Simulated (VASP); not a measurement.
# Hf (P6/mmm) in VASP: notebook

Hf is run at these levels: r2SCAN; tasks: single point.

Everything below comes from runs of VASP 6.6.1. Logs are shortened: lines on timing, memory, paths and dates and some standing lists are left out, and cuts for length are marked.

### Step 1. The cell of the first run

Symmetry: P6/mmm, No. 191, hexagonal system. The conventional cell has a = 4.979 Å, b = 4.979 Å, c = 3.092 Å, α = 90.00°, β = 90.00°, γ = 120.00°. Within 3.8 Å of Hf (site symmetry -6m2) lie 11 Hf at 2.87 to 3.26 Å. Hf (site symmetry 6/mmm) has 14 Hf at 3.09 to 3.26 Å within 4.1 Å.

This isn't the form of Hf at room conditions, which is hcp.

### Step 2. Single point, r2SCAN (22.13 Å³/atom)

Input file POSCAR:

```
Hf
1.0
    4.9787987234      0.0000000000      0.0000000000
   -2.4893993617      4.3117661748      0.0000000000
    0.0000000000      0.0000000000      3.0924575900
Hf
3
Direct
    0.6666666667      0.3333333333      0.5000000000
    0.3333333333      0.6666666667      0.5000000000
    0.0000000000      0.0000000000      0.0000000000
```

Input file INCAR.step1:

```
  PREC = Accurate
  ENCUT = 520
  ISMEAR = 0
  SIGMA = 0.05
  LREAL = F
  LASPH = T
  NELM = 100
  NBANDS = 22
  GGA = PE
  ALGO = Normal
  EDIFF = 1E-4
  LWAVE = T
  LCHARG = F
```

Input file INCAR.step2:

```
  PREC = Accurate
  ENCUT = 520
  EDIFF = 1E-6
  ISMEAR = 0
  SIGMA = 0.05
  LREAL = F
  LASPH = T
  NELM = 100
  ALGO = Normal
  ISIF = 2
  LWAVE = F
  LCHARG = T
  METAGGA = R2SCAN
  LMIXTAU = T
  LELF = T
  LVHAR = T
  NBANDS = 22
  ISTART = 1
```

Input file KPOINTS:

```
Automatic mesh
0
Gamma
  10 10 12
```

Potentials or basis: VASP PAW PBE potentials, release 64 (Hf_pv).

Run with:

```
cat potpaw_PBE.64/Hf_pv/POTCAR > POTCAR
cp INCAR.step1 INCAR
mpirun -np 1 vasp_std > vasp.out
cp INCAR.step2 INCAR
mpirun -np 1 vasp_std > vasp.out
```

OUTCAR:

```text
PREC = Accurate
   ENCUT = 520
   EDIFF = 1E-6
   ISMEAR = 0
   LREAL = F
   LASPH = T
   NELM = 100
   ISIF = 2
   METAGGA = R2SCAN
   ISTART = 1

 ion  position               nearest neighbor table
   1  0.667  0.333  0.500-   2 2.87   2 2.87   2 2.87   3 3.26   3 3.26   3 3.26   3 3.26   3 3.26
                             3 3.26
   2  0.333  0.667  0.500-   1 2.87   1 2.87   1 2.87   3 3.26   3 3.26   3 3.26   3 3.26   3 3.26
                             3 3.26
   3  0.000  0.000  0.000-   1 3.26   2 3.26   1 3.26   2 3.26   1 3.26   1 3.26   2 3.26   2 3.26
                             1 3.26   1 3.26   2 3.26   2 3.26

  LATTYP: Found a hexagonal cell.
 ALAT       =     4.9787987234
 C/A-ratio  =     0.6211252476

  Lattice vectors:

 A1 = (   4.9787987234,   0.0000000000,   0.0000000000)
 A2 = (  -2.4893993617,   4.3117661748,   0.0000000000)
 A3 = (   0.0000000000,   0.0000000000,   3.0924575900)

Analysis of symmetry for initial positions (statically):
=====================================================================
 Subroutine PRICEL returns:
 Original cell was already a primitive cell.

 Routine SETGRP: Setting up the symmetry group for a
 hexagonal supercell.

 Subroutine GETGRP returns: Found 24 space group operations
 (whereof 24 operations were pure point group operations)
 out of a pool of 24 trial point group operations.

The static configuration has the point symmetry D_6h.

Analysis of symmetry for dynamics (positions and initial velocities):
=====================================================================
 Subroutine PRICEL returns:
 Original cell was already a primitive cell.

 Routine SETGRP: Setting up the symmetry group for a
 hexagonal supercell.

 Subroutine GETGRP returns: Found 24 space group operations
 (whereof 24 operations were pure point group operations)
 out of a pool of 24 trial point group operations.

The dynamic configuration has the point symmetry D_6h.

 Subroutine INISYM returns: Found 24 space group operations
 (whereof 24 operations are pure point group operations),
 and found     1 'primitive' translations

----------------------------------------------------------------------------------------

                                     Primitive cell

  volume of cell :      66.3871

  direct lattice vectors                    reciprocal lattice vectors
     4.978798723  0.000000000  0.000000000     0.200851662  0.115961761  0.000000000
    -2.489399362  4.311766175  0.000000000     0.000000000  0.231923523  0.000000000
     0.000000000  0.000000000  3.092457590     0.000000000  0.000000000  0.323367410

  length of vectors
     4.978798723  4.978798723  3.092457590     0.231923523  0.231923523  0.323367410

  position of ions in fractional coordinates (direct lattice)
     0.666666667  0.333333333  0.500000000
     0.333333333  0.666666667  0.500000000
     0.000000000  0.000000000  0.000000000

  ion indices of the primitive-cell ions
   primitive index   ion index
                 1           1
                 2           2
                 3           3

----------------------------------------------------------------------------------------

 KPOINTS: Automatic mesh

Automatic generation of k-mesh.
 Grid dimensions read from file:
 generate k-points for:   10   10   12

 Generating k-lattice:

  Cartesian coordinates                     Fractional coordinates (reciprocal lattice)
     0.020085166  0.011596176  0.000000000     0.100000000  0.000000000  0.000000000
     0.000000000  0.023192352  0.000000000     0.000000000  0.100000000  0.000000000
     0.000000000  0.000000000  0.026947284     0.000000000  0.000000000  0.083333333

  Length of vectors
     0.023192352  0.023192352  0.026947284

  Shift w.r.t. Gamma in fractional coordinates (k-lattice)
     0.000000000  0.000000000  0.000000000

 Subroutine IBZKPT returns following result:
 ===========================================

 Found     98 irreducible k-points:

 Following reciprocal coordinates:
            Coordinates               Weight
  0.000000  0.000000  0.000000      1.000000
  0.100000  0.000000  0.000000      6.000000
  0.200000  0.000000  0.000000      6.000000
  0.300000  0.000000  0.000000      6.000000
  0.400000  0.000000  0.000000      6.000000
  0.500000  0.000000  0.000000      3.000000
[... 16 lines left out ...]
  0.300000  0.100000  0.083333     24.000000
  0.400000  0.100000  0.083333     24.000000
 [... further k-points ...]
   k-points           NKPTS =     98   k-points in BZ     NKDIM =     98   number of bands    NBANDS=     22
   number of dos      NEDOS =    301   number of ions     NIONS =      3
   total plane-waves  NPLWV =  38400
   dimension x,y,z NGX =    40 NGY =   40 NGZ =   24
   dimension x,y,z NGXF=    80 NGYF=   80 NGZF=   48
   ions per type =               3
   NGX,Y,Z   is equivalent  to a cutoff of  13.36, 13.36, 12.90 a.u.
   NGXF,Y,Z  is equivalent  to a cutoff of  26.71, 26.71, 25.80 a.u.
 SYSTEM =  unknown system
   PREC   = accura    normal or accurate (medium, high low for compatibility)
   ISTART =      1    job   : 0-new  1-cont  2-samecut
   ICHARG =      0    charge: 1-file 2-atom 10-const
   ISPIN  =      1    spin polarized calculation?
   LNONCOLLINEAR =      F non collinear calculations
   LSORBIT =      F    spin-orbit coupling
   LASPH  =      T    aspherical Exc in radial PAW
   ENCUT  =  520.0 eV  38.22 Ry    6.18 a.u.   9.26  9.26  5.75*2*pi/ulx,y,z
   NELM   =    100;   NELMIN=  2; NELMDL=  0     # of ELM steps
   EDIFF  = 0.1E-05   stopping-criterion for ELM
   LREAL  =      F    real-space projection
   EDIFFG = 0.1E-04   stopping-criterion for IOM
   NSW    =      0    number of steps for IOM
   IBRION =     -1    ionic relax: 0-MD 1-quasi-New 2-CG
   NFREE  =      0    steps in history (QN), initial steepest desc. (CG)
   ISIF   =      2    stress and relaxation
   ISYM   =      2    0-nonsym 1-usesym 2-fastsym
   POTIM  = 0.5000    time-step for ionic-motion
   TEBEG  =    0.0;   TEEND  =   0.0 temperature during run
   PSTRESS=    0.0 pullay stress
   NELECT =      30.0000    total number of electrons
   NUPDOWN=      -1.0000    fix difference up-down
   EMIN   =  10.00;   EMAX   =-10.00  energy-range for DOS
   EFERMI =   0.00;   METHOD = LEGACY
   ISMEAR =     0;   SIGMA  =   0.05  broadening in eV -4-tet -1-fermi 0-gaus
   EFERMI_NEDOS =   21; number of points for ismear=-14 and -15
   IALGO  =     38    algorithm
   IMIX   =      4    mixing-type and parameters
     AMIX     =   0.40;   BMIX     =  1.00
     AMIX_MAG =   1.60;   BMIX_MAG =  1.00
  volume/ion in A,a.u.               =      22.13       149.33
  Fermi-wavevector in a.u.,A,eV,Ry     =   1.256283  2.374030 21.473346  1.578246
  Thomas-Fermi vector in A             =   2.389998
   LORBIT       =      0    0 simple, 1 ext, 2 COOP (PROOUT), +10 PAW based schemes
   METAGGA = R2SCAN    functional components
   LHFCALC =     F    Hartree Fock is set to
   AEXX    =    0.0000 exact exchange contribution
   IVDW    =     0    specifies the selected vdW correction
   LEPSILON=     F    determine dielectric tensor
   LRPA    =     F    only Hartree local field effects (RPA)
 non-spin polarized calculation
 Gauss-broadening in eV      SIGMA  =   0.05
  energy-cutoff  :      520.00
  volume of cell :       66.39
 maximum number of plane-waves:      1805
 NGX is ok and might be reduce to    40

 number of electron      30.0000003 magnetization

 Free energy of the ion-electron system (eV)
  ---------------------------------------------------
  ext. energy  EPLUGINS =         0.00000000
  ---------------------------------------------------
  free energy    TOTEN  =      -135.34979517 eV

  energy without entropy =     -135.34673531  energy(sigma->0) =     -135.34826524

 E-fermi :   4.7261     XC(G=0): -12.2124

 val. band max:        4.6997267679   @ k =   0.4000   0.1000   0.3333
 cond. band min:       4.7316428627   @ k =   0.5000   0.0000   0.1667
 fundamental gap:      0.0319160948
 Fermi energy:         4.7260817831

 k-point     1 :       0.0000    0.0000    0.0000
  band No.  band energies     occupation
      1     -27.1399      2.00000
      2     -27.1399      2.00000
      3     -27.1282      2.00000
      4     -27.1282      2.00000
      5     -26.7468      2.00000
      6     -26.5129      2.00000
[... 14 lines left out ...]
     21       7.8591      0.00000
     22       7.8854      0.00000

 k-point     2 :       0.1000    0.0000    0.0000
  band No.  band energies     occupation
      1     -27.2178      2.00000
      2     -27.2045      2.00000
      3     -27.0485      2.00000
      4     -27.0384      2.00000
      5     -26.7424      2.00000
      6     -26.5141      2.00000
[... 14 lines left out ...]
     21       7.4489      0.00000
     22       8.3945      0.00000

 k-point     3 :       0.2000    0.0000    0.0000
  band No.  band energies     occupation
      1     -27.2917      2.00000
      2     -27.2339      2.00000
      3     -26.9697      2.00000
      4     -26.9433      2.00000
      5     -26.7303      2.00000
      6     -26.5171      2.00000
[... 14 lines left out ...]
     21       7.5402      0.00000
     22       8.9698      0.00000
[... 476 lines left out ...]
 k-point    23 :       0.3000    0.1000    0.0833
  band No.  band energies     occupation
      1     -27.3425      2.00000
      2     -27.2025      2.00000
      3     -26.9445      2.00000
      4     -26.8321      2.00000
      5     -26.7398      2.00000
      6     -26.5786      2.00000
[... 14 lines left out ...]
     21       8.3901      0.00000
     22       8.8426      0.00000

 k-point    24 :       0.4000    0.1000    0.0833
  band No.  band energies     occupation
      1     -27.3647      2.00000
      2     -27.1320      2.00000
      3     -27.0060      2.00000
      4     -26.8139      2.00000
      5     -26.7204      2.00000
      6     -26.5940      2.00000
[... 14 lines left out ...]
     21       8.1442      0.00000
     22       9.1374      0.00000

 [... further k-points ...]

------------------------ aborting loop because EDIFF is reached ----------------------------------------

  FORCE on cell =-STRESS in cart. coord.  units (eV):
  Direction    XX          YY          ZZ          XY          YZ          ZX
  --------------------------------------------------------------------------------------
  -------------------------------------------------------------------------------------
  Total       -0.4064083     -0.4064083     -0.3823018      0.0000000     -0.0000000      0.0000000
  in kB       -9.8082067     -9.8082067     -9.2264232      0.0000000     -0.0000000      0.0000000
  external PRESSURE =      -9.6142789 kB  Pullay stress =       0.0000000 kB

 VOLUME and BASIS-vectors are now :
 -----------------------------------------------------------------------------
  energy-cutoff  :      520.00
  volume of cell :       66.39
      direct lattice vectors                 reciprocal lattice vectors
     4.978798723  0.000000000  0.000000000     0.200851662  0.115961761  0.000000000
    -2.489399362  4.311766175  0.000000000     0.000000000  0.231923523  0.000000000
     0.000000000  0.000000000  3.092457590     0.000000000  0.000000000  0.323367410

 POSITION                                       TOTAL-FORCE (eV/Angst)
 -----------------------------------------------------------------------------------
      2.48940      1.43726      1.54623        -0.000000      0.000000     -0.000000
     -0.00000      2.87451      1.54623         0.000000     -0.000000      0.000000
      0.00000      0.00000      0.00000         0.000000      0.000000      0.000000
 -----------------------------------------------------------------------------------
    total drift:                                0.000000     -0.000000      0.000000

  FREE ENERGIE OF THE ION-ELECTRON SYSTEM (eV)
  ---------------------------------------------------
  free  energy   TOTEN  =      -135.3497951659 eV

  energy  without entropy=     -135.3467353051  energy(sigma->0) =     -135.34826524
```

It took 4.2 min on 1 thread of AMD EPYC 9R45 (Zen 5), shared host; peak memory 0.24 GiB.

Results:

```
Free energy            : -135.3498 eV
Pressure               : -1.0 GPa
Band gap on the k mesh : zero (bands 15 and 16 overlap by 0.83 eV)
```

Levels at points of the mesh, in eV from the Fermi level:
```tsv
k point	band 12	band 13	band 14	band 15	band 16	band 17	band 18	band 19
(0.00, 0.00, 0.00)	-0.81	-0.81	-0.73	-0.73	-0.53	1.31	2.36	2.36
(0.50, 0.00, 0.00)	-3.65	-0.46	-0.31	-0.31	0.24	0.83	1.01	1.77
(0.00, 0.00, 0.50)	-2.60	-2.43	-2.02	-2.02	1.46	1.46	2.18	2.18
(0.50, 0.00, 0.50)	-2.12	-1.47	-0.91	-0.85	0.43	0.74	1.22	1.78
```

Caveat: the PAW data sets were made with another functional, which shifts forces and pressure a little; spin-orbit coupling is left out, which moves the levels of the heavy elements.

(Part 1 of 2 ends here.)

The gap in the log of VASP goes by the Fermi energy; the results here count the filled bands.